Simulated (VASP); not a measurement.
# MgO (Fm-3m) in VASP: further runs

Runs on MgO. Level: r2SCAN. Tasks: single point.

Everything below comes from runs of VASP 6.6.1. Logs are shortened: lines on timing, memory, paths and dates and some standing lists are left out, and cuts for length are marked.

**1. The cell of the first run**

The structure is cubic, space group Fm-3m (No. 225). Conventional cell: a = 4.227 Å, b = 4.227 Å, c = 4.227 Å, α = 90.00°, β = 90.00°, γ = 90.00°. Within 2.8 Å of Mg (site symmetry m-3m) lie 6 O at 2.11 Å. Within 2.8 Å of O (site symmetry m-3m) lie 6 Mg at 2.11 Å.

**2. Single point, r2SCAN**

File POSCAR:

```
MgO
1.0
    0.0000000000      2.1135000000      2.1135000000
    2.1135000000      0.0000000000      2.1135000000
    2.1135000000      2.1135000000      0.0000000000
Mg O
1 1
Direct
    0.0000000000      0.0000000000      0.0000000000
    0.5000000000      0.5000000000      0.5000000000
```

File INCAR.step1:

```
SYSTEM = MgO
  PREC = Accurate
  ENCUT = 920
  ISMEAR = 0
  SIGMA = 0.1
  LREAL = .FALSE.
  LASPH = .TRUE.
  NELM = 120
  NBANDS = 15
  GGA = PE
  ALGO = Normal
  EDIFF = 1E-5
  LWAVE = .TRUE.
  LCHARG = .FALSE.
  GGA_COMPAT = .FALSE.
```

File INCAR.step2:

```
SYSTEM = MgO
  PREC = Accurate
  ENCUT = 920
  EDIFF = 1E-6
  ISMEAR = 0
  SIGMA = 0.1
  LREAL = .FALSE.
  LASPH = .TRUE.
  NELM = 120
  ALGO = Normal
  ISIF = 2
  LWAVE = .FALSE.
  LCHARG = .TRUE.
  METAGGA = R2SCAN
  LMIXTAU = .TRUE.
  LELF = .TRUE.
  LVHAR = .TRUE.
  NBANDS = 15
  ISTART = 1
  GGA_COMPAT = .FALSE.
```

File KPOINTS:

```
Automatic mesh
0
G
  9 9 9
  0 0 0
```

Potentials or basis: VASP PAW PBE potentials, release 64 (Mg_sv, O).

Command:

```bash
cat potpaw_PBE.64/Mg_sv/POTCAR potpaw_PBE.64/O/POTCAR > POTCAR
cp INCAR.step1 INCAR
mpirun -np 1 vasp_std > vasp.out
cp INCAR.step2 INCAR
mpirun -np 1 vasp_std > vasp.out
```

OUTCAR:

```text
SYSTEM = MgO
   PREC = Accurate
   ENCUT = 920
   EDIFF = 1E-6
   ISMEAR = 0
   LREAL = .FALSE.
   LASPH = .TRUE.
   NELM = 120
   ISIF = 2
   METAGGA = R2SCAN
   ISTART = 1

 ion  position               nearest neighbor table
   1  0.000  0.000  0.000-   2 2.11   2 2.11   2 2.11   2 2.11   2 2.11   2 2.11
   2  0.500  0.500  0.500-   1 2.11   1 2.11   1 2.11   1 2.11   1 2.11   1 2.11

  LATTYP: Found a face centered cubic cell.
 ALAT       =     4.2270000000

  Lattice vectors:

 A1 = (   0.0000000000,   2.1135000000,   2.1135000000)
 A2 = (   2.1135000000,   0.0000000000,   2.1135000000)
 A3 = (   2.1135000000,   2.1135000000,   0.0000000000)

Analysis of symmetry for initial positions (statically):
=====================================================================
 Subroutine PRICEL returns:
 Original cell was already a primitive cell.

 Routine SETGRP: Setting up the symmetry group for a
 face centered cubic supercell.

 Subroutine GETGRP returns: Found 48 space group operations
 (whereof 48 operations were pure point group operations)
 out of a pool of 48 trial point group operations.

The static configuration has the point symmetry O_h .

Analysis of symmetry for dynamics (positions and initial velocities):
=====================================================================
 Subroutine PRICEL returns:
 Original cell was already a primitive cell.

 Routine SETGRP: Setting up the symmetry group for a
 face centered cubic supercell.

 Subroutine GETGRP returns: Found 48 space group operations
 (whereof 48 operations were pure point group operations)
 out of a pool of 48 trial point group operations.

The dynamic configuration has the point symmetry O_h .

 Subroutine INISYM returns: Found 48 space group operations
 (whereof 48 operations are pure point group operations),
 and found     1 'primitive' translations

----------------------------------------------------------------------------------------

                                     Primitive cell

  volume of cell :      18.8815

  direct lattice vectors                    reciprocal lattice vectors
     0.000000000  2.113500000  2.113500000    -0.236574403  0.236574403  0.236574403
     2.113500000  0.000000000  2.113500000     0.236574403 -0.236574403  0.236574403
     2.113500000  2.113500000  0.000000000     0.236574403  0.236574403 -0.236574403

  length of vectors
     2.988940364  2.988940364  2.988940364     0.409758885  0.409758885  0.409758885

  position of ions in fractional coordinates (direct lattice)
     0.000000000  0.000000000  0.000000000
     0.500000000  0.500000000  0.500000000

  ion indices of the primitive-cell ions
   primitive index   ion index
                 1           1
                 2           2

----------------------------------------------------------------------------------------

 KPOINTS: Automatic mesh

Automatic generation of k-mesh.
 Grid dimensions read from file:
 generate k-points for:    9    9    9

 Generating k-lattice:

  Cartesian coordinates                     Fractional coordinates (reciprocal lattice)
    -0.026286045  0.026286045  0.026286045     0.111111111  0.000000000  0.000000000
     0.026286045 -0.026286045  0.026286045     0.000000000  0.111111111  0.000000000
     0.026286045  0.026286045 -0.026286045     0.000000000  0.000000000  0.111111111

  Length of vectors
     0.045528765  0.045528765  0.045528765

  Shift w.r.t. Gamma in fractional coordinates (k-lattice)
     0.000000000  0.000000000  0.000000000

 Subroutine IBZKPT returns following result:
 ===========================================

 Found     35 irreducible k-points:

 Following reciprocal coordinates:
            Coordinates               Weight
  0.000000  0.000000  0.000000      1.000000
  0.111111  0.000000  0.000000      8.000000
  0.222222  0.000000  0.000000      8.000000
  0.333333  0.000000  0.000000      8.000000
  0.444444  0.000000  0.000000      8.000000
  0.111111  0.111111  0.000000      6.000000
[... 16 lines left out ...]
 -0.333333  0.333333  0.000000     12.000000
  0.444444  0.444444  0.000000      6.000000
 [... further k-points ...]
   k-points           NKPTS =     35   k-points in BZ     NKDIM =     35   number of bands    NBANDS=     15
   number of dos      NEDOS =    301   number of ions     NIONS =      2
   total plane-waves  NPLWV =  27000
   dimension x,y,z NGX =    30 NGY =   30 NGZ =   30
   dimension x,y,z NGXF=    60 NGYF=   60 NGZF=   60
   ions per type =               1   1
   NGX,Y,Z   is equivalent  to a cutoff of  16.69, 16.69, 16.69 a.u.
   NGXF,Y,Z  is equivalent  to a cutoff of  33.37, 33.37, 33.37 a.u.
 SYSTEM =  MgO
   PREC   = accura    normal or accurate (medium, high low for compatibility)
   ISTART =      1    job   : 0-new  1-cont  2-samecut
   ICHARG =      0    charge: 1-file 2-atom 10-const
   ISPIN  =      1    spin polarized calculation?
   LNONCOLLINEAR =      F non collinear calculations
   LSORBIT =      F    spin-orbit coupling
   LASPH  =      T    aspherical Exc in radial PAW
   ENCUT  =  920.0 eV  67.62 Ry    8.22 a.u.   7.39  7.39  7.39*2*pi/ulx,y,z
   NELM   =    120;   NELMIN=  2; NELMDL=  0     # of ELM steps
   EDIFF  = 0.1E-05   stopping-criterion for ELM
   LREAL  =      F    real-space projection
   EDIFFG = 0.1E-04   stopping-criterion for IOM
   NSW    =      0    number of steps for IOM
   IBRION =     -1    ionic relax: 0-MD 1-quasi-New 2-CG
   NFREE  =      0    steps in history (QN), initial steepest desc. (CG)
   ISIF   =      2    stress and relaxation
   ISYM   =      2    0-nonsym 1-usesym 2-fastsym
   POTIM  = 0.5000    time-step for ionic-motion
   TEBEG  =    0.0;   TEEND  =   0.0 temperature during run
   PSTRESS=    0.0 pullay stress
   NELECT =      16.0000    total number of electrons
   NUPDOWN=      -1.0000    fix difference up-down
   EMIN   =  10.00;   EMAX   =-10.00  energy-range for DOS
   EFERMI =   0.00;   METHOD = LEGACY
   ISMEAR =     0;   SIGMA  =   0.10  broadening in eV -4-tet -1-fermi 0-gaus
   EFERMI_NEDOS =   21; number of points for ismear=-14 and -15
   IALGO  =     38    algorithm
   IMIX   =      4    mixing-type and parameters
     AMIX     =   0.40;   BMIX     =  1.00
     AMIX_MAG =   1.60;   BMIX_MAG =  1.00
  volume/ion in A,a.u.               =       9.44        63.71
  Fermi-wavevector in a.u.,A,eV,Ry     =   1.549182  2.927530 32.653524  2.399966
  Thomas-Fermi vector in A             =   2.654026
   LORBIT       =      0    0 simple, 1 ext, 2 COOP (PROOUT), +10 PAW based schemes
   METAGGA = R2SCAN    functional components
   LHFCALC =     F    Hartree Fock is set to
   AEXX    =    0.0000 exact exchange contribution
   IVDW    =     0    specifies the selected vdW correction
   LEPSILON=     F    determine dielectric tensor
   LRPA    =     F    only Hartree local field effects (RPA)
 non-spin polarized calculation
 Gauss-broadening in eV      SIGMA  =   0.10
  energy-cutoff  :      920.00
  volume of cell :       18.88
 maximum number of plane-waves:      1243
 NGX is ok and might be reduce to    30

 number of electron      15.9999996 magnetization

 Free energy of the ion-electron system (eV)
  ---------------------------------------------------
  ext. energy  EPLUGINS =         0.00000000
  ---------------------------------------------------
  free energy    TOTEN  =       -16.15361547 eV

  energy without entropy =      -16.15361547  energy(sigma->0) =      -16.15361547

 E-fermi :   2.8962     XC(G=0): -11.9824

 val. band max:        2.4316971865   @ k =   0.0000   0.0000   0.0000
 cond. band min:       7.9708475588   @ k =   0.0000   0.0000   0.0000
 fundamental gap:      5.5391503723
 Fermi energy:         2.8962393004

 k-point     1 :       0.0000    0.0000    0.0000
  band No.  band energies     occupation
      1     -72.5802      2.00000
      2     -37.6674      2.00000
      3     -37.6674      2.00000
      4     -37.6674      2.00000
      5     -15.7022      2.00000
      6       2.4317      2.00000
      7       2.4317      2.00000
      8       2.4317      2.00000
      9       7.9708      0.00000
     10      19.2307      0.00000
     11      19.2307      0.00000
     12      19.2307      0.00000
     13      23.3052      0.00000
     14      25.1281      0.00000
     15      25.1281      0.00000

 k-point     2 :       0.1111    0.0000    0.0000
  band No.  band energies     occupation
      1     -72.5791      2.00000
      2     -37.6770      2.00000
      3     -37.6683      2.00000
      4     -37.6683      2.00000
      5     -15.5736      2.00000
      6       1.6825      2.00000
      7       2.3482      2.00000
      8       2.3482      2.00000
      9       8.7070      0.00000
     10      17.7917      0.00000
     11      19.5342      0.00000
     12      19.5342      0.00000
     13      24.3141      0.00000
     14      24.3141      0.00000
     15      25.2549      0.00000

 k-point     3 :       0.2222    0.0000    0.0000
  band No.  band energies     occupation
      1     -72.5767      2.00000
      2     -37.7013      2.00000
      3     -37.6706      2.00000
      4     -37.6706      2.00000
      5     -15.2306      2.00000
      6       0.2020      2.00000
      7       2.1446      2.00000
      8       2.1446      2.00000
      9      10.0557      0.00000
     10      16.2379      0.00000
     11      20.0784      0.00000
     12      20.0784      0.00000
     13      23.7134      0.00000
     14      23.7134      0.00000
     15      26.0226      0.00000
[... 343 lines left out ...]
 k-point    23 :      -0.3333    0.3333    0.0000
  band No.  band energies     occupation
      1     -72.5704      2.00000
      2     -37.7201      2.00000
      3     -37.7153      2.00000
      4     -37.6834      2.00000
      5     -14.2552      2.00000
      6      -0.7400      2.00000
      7      -0.5878      2.00000
      8       1.4256      2.00000
      9      13.6642      0.00000
     10      15.6623      0.00000
     11      16.0884      0.00000
     12      21.4304      0.00000
     13      22.3957      0.00000
     14      26.8181      0.00000
     15      31.5081      0.00000

 k-point    24 :       0.4444    0.4444    0.0000
  band No.  band energies     occupation
      1     -72.5700      2.00000
      2     -37.7331      2.00000
      3     -37.6933      2.00000
      4     -37.6933      2.00000
      5     -14.2894      2.00000
      6      -1.5278      2.00000
      7       1.1156      2.00000
      8       1.1156      2.00000
      9      12.5629      0.00000
     10      13.4317      0.00000
     11      16.6439      0.00000
     12      22.6203      0.00000
     13      22.6203      0.00000
     14      29.2103      0.00000
     15      30.2832      0.00000

 [... further k-points ...]

------------------------ aborting loop because EDIFF is reached ----------------------------------------

  FORCE on cell =-STRESS in cart. coord.  units (eV):
  Direction    XX          YY          ZZ          XY          YZ          ZX
  --------------------------------------------------------------------------------------
  -------------------------------------------------------------------------------------
  Total       -0.2472314     -0.2472314     -0.2472314      0.0000000     -0.0000000      0.0000000
  in kB      -20.9786428    -20.9786428    -20.9786428      0.0000000     -0.0000000      0.0000000
  external PRESSURE =     -20.9786428 kB  Pullay stress =       0.0000000 kB

 VOLUME and BASIS-vectors are now :
 -----------------------------------------------------------------------------
  energy-cutoff  :      920.00
  volume of cell :       18.88
      direct lattice vectors                 reciprocal lattice vectors
     0.000000000  2.113500000  2.113500000    -0.236574403  0.236574403  0.236574403
     2.113500000  0.000000000  2.113500000     0.236574403 -0.236574403  0.236574403
     2.113500000  2.113500000  0.000000000     0.236574403  0.236574403 -0.236574403

 POSITION                                       TOTAL-FORCE (eV/Angst)
 -----------------------------------------------------------------------------------
      0.00000      0.00000      0.00000        -0.000000      0.000000     -0.000000
      2.11350      2.11350      2.11350         0.000000     -0.000000      0.000000
 -----------------------------------------------------------------------------------
    total drift:                                0.000000      0.000000      0.000000

  FREE ENERGIE OF THE ION-ELECTRON SYSTEM (eV)
  ---------------------------------------------------
  free  energy   TOTEN  =       -16.1536154703 eV

  energy  without entropy=      -16.1536154703  energy(sigma->0) =      -16.15361547
```

Wall time 64 s (1 thread of Intel Xeon Platinum 8488C (Sapphire Rapids), shared host); peak memory 0.18 GiB.

Results:

| Property | Result |
| --- | --- |
| Free energy | -16.1536 eV |
| Pressure | -2.1 GPa |
| Band gap on the k mesh | 5.54 eV |

Caveat: the PAW data sets were made with another functional, which shifts forces and pressure a little. r2SCAN opens gaps a little over a GGA but as a rule still falls short of measured ones.

**3. Single point, r2SCAN**

POSCAR is that of step 2.

File INCAR.step1:

```
SYSTEM = MgO
  PREC = Accurate
  ENCUT = 920
  ISMEAR = 0
  SIGMA = 0.01
  LREAL = .False.
  LASPH = .True.
  NELM = 120
  NBANDS = 15
  GGA = PE
  ALGO = Normal
  EDIFF = 1E-5
  LWAVE = .True.
  LCHARG = .False.
  GGA_COMPAT = .False.
```

File INCAR.step2:

```
SYSTEM = MgO
  PREC = Accurate
  ENCUT = 920
  EDIFF = 1E-6
  ISMEAR = 0
  SIGMA = 0.01
  LREAL = .False.
  LASPH = .True.
  NELM = 120
  ALGO = Normal
  ISIF = 2
  LWAVE = .False.
  LCHARG = .True.
  METAGGA = R2SCAN
  LMIXTAU = .True.
  LELF = .True.
  LVHAR = .True.
  NBANDS = 15
  ISTART = 1
  GGA_COMPAT = .False.
```

File KPOINTS:

```
Automatic mesh
0
Gamma
  9 9 9
  0 0 0
```

Potentials or basis: VASP PAW PBE potentials, release 64 (Mg_sv, O).

Command:

```bash
cat potpaw_PBE.64/Mg_sv/POTCAR potpaw_PBE.64/O/POTCAR > POTCAR
cp INCAR.step1 INCAR
mpirun -np 1 vasp_std > vasp.out
cp INCAR.step2 INCAR
mpirun -np 1 vasp_std > vasp.out
```

Run time: 77 s. Hardware: 1 thread of AMD EPYC 7R13 (Zen 3), shared host; peak memory 0.15 GiB.

The run converged. Its results:

* Free energy: -16.1536 eV
* Pressure: -2.1 GPa
* Band gap on the k mesh: 5.54 eV

Levels at points of the mesh, in eV from the valence-band top:
```
           k point  band 5  band 6  band 7  band 8  band 9  band 10  band 11  band 12
(0.00, 0.00, 0.00)  -18.13    0.00    0.00    0.00    5.54    16.80    16.80    16.80
```

Caveat: the PAW data sets were made with another functional, which shifts forces and pressure a little. r2SCAN opens gaps a little over a GGA but as a rule still falls short of measured ones.
